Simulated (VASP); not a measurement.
# W4O in VASP: single point with PBEsol+U

Aim: the single point of W4O with PBEsol+U.

Everything below comes from runs of VASP 6.6.1. Logs are shortened: lines on timing, memory, paths and dates and some standing lists are left out, and cuts for length are marked.

**1. The cell of the first run**

The cell holds a slab with vacuum, 5 atoms: a = 2.732 Å, b = 2.732 Å, c = 25.691 Å, α = 90.00°, β = 90.00°, γ = 109.47°.

**2. Single point, PBEsol+U**

Input file INCAR:

```
ALGO = Normal
DIPOL = 0.5 0.5 0.502
EDIFF = 1E-6
ENCUT = 520
GGA = PS
GGA_COMPAT = F
IDIPOL = 3
ISIF = 2
ISMEAR = 0
LASPH = T
LCHARG = T
LDAU = T
LDAUJ = 0 0
LDAUL = 2 -1
LDAUPRINT = 1
LDAUTYPE = 2
LDAUU = 2 0
LDIPOL = T
LELF = T
LMAXMIX = 4
LREAL = F
LVACPOTAV = T
LVHAR = T
LWAVE = F
NBANDS = 39
NELM = 200
NELMDL = -8
PREC = Accurate
SIGMA = 0.1
```

Input file KPOINTS:

```
k-points
0
Gamma
  11 11 1
```

Input file POSCAR:

```
W4O
1.0
    2.7317561333      0.0000000000      0.0000000000
   -0.9105853778      2.5755243819      0.0000000000
    0.0000000000      0.0000000000     25.6914086283
W O
4 1
Direct
    0.5000000000      0.5000000000      0.3308499010
    0.0000000000      0.0000000000      0.4176676218
    0.5000000000      0.5000000000      0.5033194225
    0.0000000000      0.0000000000      0.5959144874
    0.0000000000      0.0000000000      0.6621223250
```

Potentials or basis: VASP PAW PBE potentials, release 64 (W_sv, O).

The run is started by

```sh
> cat potpaw_PBE.64/W_sv/POTCAR potpaw_PBE.64/O/POTCAR > POTCAR
> mpirun -np 1 vasp_std > vasp.out
```

OUTCAR:

```text
EDIFF = 1E-6
   ENCUT = 520
   GGA = PS
   ISIF = 2
   ISMEAR = 0
   LASPH = T
   LREAL = F
   NELM = 200
   NELMDL = -8
   PREC = Accurate

 ion  position               nearest neighbor table
   1  0.500  0.500  0.331-   2 2.73   2 2.73   2 3.15   2 3.15
   2  0.000  0.000  0.418-   3 2.71   3 2.71   1 2.73   1 2.73   3 3.13   3 3.13   1 3.15   1 3.15

   3  0.500  0.500  0.503-   2 2.71   2 2.71   4 2.85   4 2.85   2 3.13   2 3.13   4 3.26   4 3.26

   4  0.000  0.000  0.596-   5 1.70   3 2.85   3 2.85   3 3.26   3 3.26
   5  0.000  0.000  0.662-   4 1.70

  LATTYP: Found a base centered orthorhombic cell.
 ALAT       =     3.1543602778
 B/A-ratio  =     1.4142135624
 C/A-ratio  =     8.1447286820

  Lattice vectors:

 A1 = (   2.7317561333,   0.0000000000,   0.0000000000)
 A2 = (  -0.9105853778,   2.5755243819,   0.0000000000)
 A3 = (   0.0000000000,   0.0000000000,  25.6914086283)

Analysis of symmetry for initial positions (statically):
=====================================================================
 Subroutine PRICEL returns:
 Original cell was already a primitive cell.

 Routine SETGRP: Setting up the symmetry group for a
 base centered orthorhombic supercell.

 Subroutine GETGRP returns: Found  4 space group operations
 (whereof  4 operations were pure point group operations)
 out of a pool of  8 trial point group operations.

The static configuration has the point symmetry C_2v.

Analysis of symmetry for dynamics (positions and initial velocities):
=====================================================================
 Subroutine PRICEL returns:
 Original cell was already a primitive cell.

 Routine SETGRP: Setting up the symmetry group for a
 base centered orthorhombic supercell.

 Subroutine GETGRP returns: Found  4 space group operations
 (whereof  4 operations were pure point group operations)
 out of a pool of  8 trial point group operations.

The dynamic configuration has the point symmetry C_2v.

 Subroutine INISYM returns: Found  4 space group operations
 (whereof  4 operations are pure point group operations),
 and found     1 'primitive' translations

----------------------------------------------------------------------------------------

                                     Primitive cell

  volume of cell :     180.7572

  direct lattice vectors                    reciprocal lattice vectors
     2.731756133  0.000000000  0.000000000     0.366064887  0.129423482  0.000000000
    -0.910585378  2.575524382  0.000000000     0.000000000  0.388270446  0.000000000
     0.000000000  0.000000000 25.691408628     0.000000000  0.000000000  0.038923518

  length of vectors
     2.731756133  2.731756133 25.691408628     0.388270446  0.388270446  0.038923518

  position of ions in fractional coordinates (direct lattice)
     0.500000000  0.500000000  0.330849901
     0.000000000  0.000000000  0.417667622
     0.500000000  0.500000000  0.503319422
     0.000000000  0.000000000  0.595914487
     0.000000000  0.000000000  0.662122325

  ion indices of the primitive-cell ions
   primitive index   ion index
                 1           1
                 2           2
                 3           3
                 4           4
                 5           5

----------------------------------------------------------------------------------------

 KPOINTS: k-points

Automatic generation of k-mesh.
 Grid dimensions read from file:
 generate k-points for:   11   11    1

 Generating k-lattice:

  Cartesian coordinates                     Fractional coordinates (reciprocal lattice)
     0.033278626  0.011765771  0.000000000     0.090909091  0.000000000  0.000000000
     0.000000000  0.035297313  0.000000000     0.000000000  0.090909091  0.000000000
     0.000000000  0.000000000  0.038923518     0.000000000  0.000000000  1.000000000

  Length of vectors
     0.035297313  0.035297313  0.038923518

  Shift w.r.t. Gamma in fractional coordinates (k-lattice)
     0.000000000  0.000000000  0.000000000

 Subroutine IBZKPT returns following result:
 ===========================================

 Found     36 irreducible k-points:

 Following reciprocal coordinates:
            Coordinates               Weight
  0.000000  0.000000  0.000000      1.000000
  0.090909  0.000000  0.000000      4.000000
  0.181818  0.000000  0.000000      4.000000
  0.272727  0.000000  0.000000      4.000000
  0.363636  0.000000  0.000000      4.000000
  0.454545  0.000000  0.000000      4.000000
[... 16 lines left out ...]
 -0.272727  0.181818  0.000000      4.000000
 -0.181818  0.181818  0.000000      2.000000
 [... further k-points ...]
   k-points           NKPTS =     36   k-points in BZ     NKDIM =     36   number of bands    NBANDS=     39
   number of dos      NEDOS =    301   number of ions     NIONS =      5
   total plane-waves  NPLWV =  76800
   dimension x,y,z NGX =    20 NGY =   20 NGZ =  192
   dimension x,y,z NGXF=    40 NGYF=   40 NGZF=  384
   ions per type =               4   1
   NGX,Y,Z   is equivalent  to a cutoff of  12.17, 12.17, 12.42 a.u.
   NGXF,Y,Z  is equivalent  to a cutoff of  24.34, 24.34, 24.85 a.u.
 SYSTEM =  unknown system
   PREC   = accura    normal or accurate (medium, high low for compatibility)
   ISTART =      0    job   : 0-new  1-cont  2-samecut
   ICHARG =      2    charge: 1-file 2-atom 10-const
   ISPIN  =      1    spin polarized calculation?
   LNONCOLLINEAR =      F non collinear calculations
   LSORBIT =      F    spin-orbit coupling
   LASPH  =      T    aspherical Exc in radial PAW
   ENCUT  =  520.0 eV  38.22 Ry    6.18 a.u.   5.08  5.08 47.77*2*pi/ulx,y,z
   NELM   =    200;   NELMIN=  2; NELMDL= -8     # of ELM steps
   EDIFF  = 0.1E-05   stopping-criterion for ELM
   LREAL  =      F    real-space projection
   EDIFFG = 0.1E-04   stopping-criterion for IOM
   NSW    =      0    number of steps for IOM
   IBRION =     -1    ionic relax: 0-MD 1-quasi-New 2-CG
   NFREE  =      0    steps in history (QN), initial steepest desc. (CG)
   ISIF   =      2    stress and relaxation
   ISYM   =      2    0-nonsym 1-usesym 2-fastsym
   POTIM  = 0.5000    time-step for ionic-motion
   TEBEG  =    0.0;   TEEND  =   0.0 temperature during run
   PSTRESS=    0.0 pullay stress
   NELECT =      62.0000    total number of electrons
   NUPDOWN=      -1.0000    fix difference up-down
   EMIN   =  10.00;   EMAX   =-10.00  energy-range for DOS
   EFERMI =   0.00;   METHOD = LEGACY
   ISMEAR =     0;   SIGMA  =   0.10  broadening in eV -4-tet -1-fermi 0-gaus
   EFERMI_NEDOS =   21; number of points for ismear=-14 and -15
   IALGO  =     38    algorithm
   IMIX   =      4    mixing-type and parameters
     AMIX     =   0.40;   BMIX     =  1.00
     AMIX_MAG =   1.60;   BMIX_MAG =  1.00
  volume/ion in A,a.u.               =      36.15       243.96
  Fermi-wavevector in a.u.,A,eV,Ry     =   1.145971  2.165571 17.867839  1.313249
  Thomas-Fermi vector in A             =   2.282657
   LORBIT       =      0    0 simple, 1 ext, 2 COOP (PROOUT), +10 PAW based schemes
 LDA+U is selected, type is set to LDAUTYPE =  2
   angular momentum for each species LDAUL =     2   -1
   U (eV)           for each species LDAUU =   2.0  0.0
   J (eV)           for each species LDAUJ =   0.0  0.0
   GGA     = PS    functional components
   LHFCALC =     F    Hartree Fock is set to
   AEXX    =    0.0000 exact exchange contribution
   IVDW    =     0    specifies the selected vdW correction
   LEPSILON=     F    determine dielectric tensor
   LRPA    =     F    only Hartree local field effects (RPA)
 non-spin polarized calculation
 Gauss-broadening in eV      SIGMA  =   0.10
  energy-cutoff  :      520.00
  volume of cell :      180.76
 maximum number of plane-waves:      4922
   NGX = 11   NGY = 11   NGZ = 95

 dipolmoment           0.000000      0.000000     -0.152949 electrons x Angstroem

atom =   1  type =  1  l = 2

 onsite density matrix

spin component  1

  0.3056  0.0000  0.0501  0.0000  0.0439
  0.0000  0.3282  0.0000  0.0488  0.0000
  0.0501  0.0000  0.3135  0.0000 -0.0177
  0.0000  0.0488  0.0000  0.2937  0.0000
  0.0439  0.0000 -0.0177  0.0000  0.4142

spin component  2

  0.3056  0.0000  0.0501  0.0000  0.0439
  0.0000  0.3282  0.0000  0.0488  0.0000
  0.0501  0.0000  0.3135  0.0000 -0.0177
  0.0000  0.0488  0.0000  0.2937  0.0000
  0.0439  0.0000 -0.0177  0.0000  0.4142
[... 100 lines left out ...]
 occupancies and eigenvectors

  o =  0.2802  v =  0.9333 -0.0000 -0.1415  0.0000 -0.3300  0.0000  0.0000  0.0000  0.0000  0.0000      0.0000  0.0000  0.0000  0.0000  0.0000  0.0000  0.0000  0.0000  0.0000  0.0000
  o =  0.2802  v =  0.0000  0.0000  0.0000  0.0000  0.0000  0.9333 -0.0000 -0.1415  0.0000 -0.3300      0.0000  0.0000  0.0000  0.0000  0.0000  0.0000  0.0000  0.0000  0.0000  0.0000
  o =  0.2913  v =  0.0000  0.5774 -0.0000 -0.8165 -0.0000  0.0000  0.0000  0.0000  0.0000  0.0000      0.0000  0.0000  0.0000  0.0000  0.0000  0.0000  0.0000  0.0000  0.0000  0.0000
  o =  0.2913  v =  0.0000  0.0000  0.0000  0.0000  0.0000  0.0000  0.5774 -0.0000 -0.8165 -0.0000      0.0000  0.0000  0.0000  0.0000  0.0000  0.0000  0.0000  0.0000  0.0000  0.0000
  o =  0.3104  v =  0.0000  0.0000  0.0000  0.0000  0.0000  0.0000  0.8165  0.0000  0.5774 -0.0000      0.0000  0.0000  0.0000  0.0000  0.0000  0.0000  0.0000  0.0000  0.0000  0.0000
  o =  0.3104  v =  0.0000  0.8165  0.0000  0.5774 -0.0000  0.0000  0.0000  0.0000  0.0000  0.0000      0.0000  0.0000  0.0000  0.0000  0.0000  0.0000  0.0000  0.0000  0.0000  0.0000
  o =  0.4227  v =  0.0000  0.0000  0.0000  0.0000  0.0000  0.3333 -0.0000 -0.0000 -0.0000  0.9428      0.0000  0.0000  0.0000  0.0000  0.0000  0.0000  0.0000  0.0000  0.0000  0.0000
  o =  0.4227  v =  0.3333 -0.0000 -0.0000 -0.0000  0.9428  0.0000  0.0000  0.0000  0.0000  0.0000      0.0000  0.0000  0.0000  0.0000  0.0000  0.0000  0.0000  0.0000  0.0000  0.0000
  o =  0.4627  v = -0.1334  0.0000 -0.9899  0.0000  0.0472  0.0000  0.0000  0.0000  0.0000  0.0000      0.0000  0.0000  0.0000  0.0000  0.0000  0.0000  0.0000  0.0000  0.0000  0.0000
  o =  0.4627  v =  0.0000  0.0000  0.0000  0.0000  0.0000 -0.1334  0.0000 -0.9899  0.0000  0.0472      0.0000  0.0000  0.0000  0.0000  0.0000  0.0000  0.0000  0.0000  0.0000  0.0000

 number of electron      62.0000017 magnetization

 dipolmoment           0.000000      0.000000      0.115888 electrons x Angstroem

 Free energy of the ion-electron system (eV)
  ---------------------------------------------------
  ext. energy  EPLUGINS =         0.00000000
  ---------------------------------------------------
  free energy    TOTEN  =       -50.79904486 eV

  energy without entropy =      -50.78414426  energy(sigma->0) =      -50.79159456

 E-fermi :   0.1219     XC(G=0):  -6.0538

 val. band max:        0.0989821576   @ k =  -0.1818   0.0909   0.0000
 cond. band min:       0.1329664608   @ k =  -0.3636   0.2727   0.0000
 fundamental gap:      0.0339843031
 Fermi energy:         0.1218615542

 k-point     1 :       0.0000    0.0000    0.0000
  band No.  band energies     occupation
      1     -74.2851      2.00000
      2     -74.1195      2.00000
      3     -74.0418      2.00000
      4     -73.8924      2.00000
      5     -39.0577      2.00000
      6     -38.7924      2.00000
[... 997 lines left out ...]
     38       1.3317      0.00000
     39       3.2779      0.00000

 [... further k-points ...]
[... 5 lines left out ...]
  --------------------------------------------------------------------------------------
  -------------------------------------------------------------------------------------
  Total        1.2465417      1.1641300      1.6720071     -0.1165478      0.0000000      0.0000000
  in kB       11.0489721     10.3184993     14.8201704     -1.0330446      0.0000000      0.0000000
  external PRESSURE =      12.0625473 kB  Pullay stress =       0.0000000 kB

 VOLUME and BASIS-vectors are now :
 -----------------------------------------------------------------------------
  energy-cutoff  :      520.00
  volume of cell :      180.76
      direct lattice vectors                 reciprocal lattice vectors
     2.731756133  0.000000000  0.000000000     0.366064887  0.129423482  0.000000000
    -0.910585378  2.575524382  0.000000000     0.000000000  0.388270446  0.000000000
     0.000000000  0.000000000 25.691408628     0.000000000  0.000000000  0.038923518

 POSITION                                       TOTAL-FORCE (eV/Angst)
 -----------------------------------------------------------------------------------
      0.91059      1.28776      8.50000         0.000000      0.000000      0.412722
      0.00000      0.00000     10.73047         0.000000      0.000000     -0.717690
      0.91059      1.28776     12.93098        -0.000000      0.000000      0.102670
      0.00000      0.00000     15.30988        -0.000000      0.000000     -0.684068
      0.00000      0.00000     17.01086        -0.000000      0.000000      0.886367
 -----------------------------------------------------------------------------------
    total drift:                                0.000000      0.000000      0.000860

  FREE ENERGIE OF THE ION-ELECTRON SYSTEM (eV)
  ---------------------------------------------------
  free  energy   TOTEN  =       -50.7990448647 eV

  energy  without entropy=      -50.7841442593  energy(sigma->0) =      -50.79159456

 vacuum level on the upper side and lower side of the slab         8.145         5.162
```

It took 20 min on 1 thread of Intel Xeon 8259CL, shared host; peak memory 0.38 GiB.

Results:

- Free energy: -50.7990 eV
- Largest force: 0.886 eV/Å
- Band gap on the k mesh: zero (bands 31 and 32 overlap by 1.81 eV)

Forces in eV/Å, atoms in the order of the input:
```
W    0.000  0.000  0.413
W    0.000  0.000 -0.718
W    0.000  0.000  0.103
W    0.000  0.000 -0.684
O    0.000  0.000  0.886
```

Eigenvalues of the final occupation matrices:
```csv
site,spin,trace,eigenvalues
site 1 d,1,1.66,0.25 0.26 0.36 0.36 0.43
site 1 d,2,1.66,0.25 0.26 0.36 0.36 0.43
site 2 d,1,1.70,0.24 0.24 0.40 0.40 0.41
site 2 d,2,1.70,0.24 0.24 0.40 0.40 0.41
site 3 d,1,1.70,0.24 0.25 0.39 0.40 0.42
site 3 d,2,1.70,0.24 0.25 0.39 0.40 0.42
site 4 d,1,1.77,0.28 0.29 0.31 0.42 0.46
site 4 d,2,1.77,0.28 0.29 0.31 0.42 0.46
```

Caveat: the PAW data sets were made with another functional, which shifts forces and pressure a little; spin-orbit coupling is left out, which moves the levels of the heavy elements; U without spin polarisation on a metal has little footing.

The gap in the log of VASP goes by the Fermi energy; the results here count the filled bands.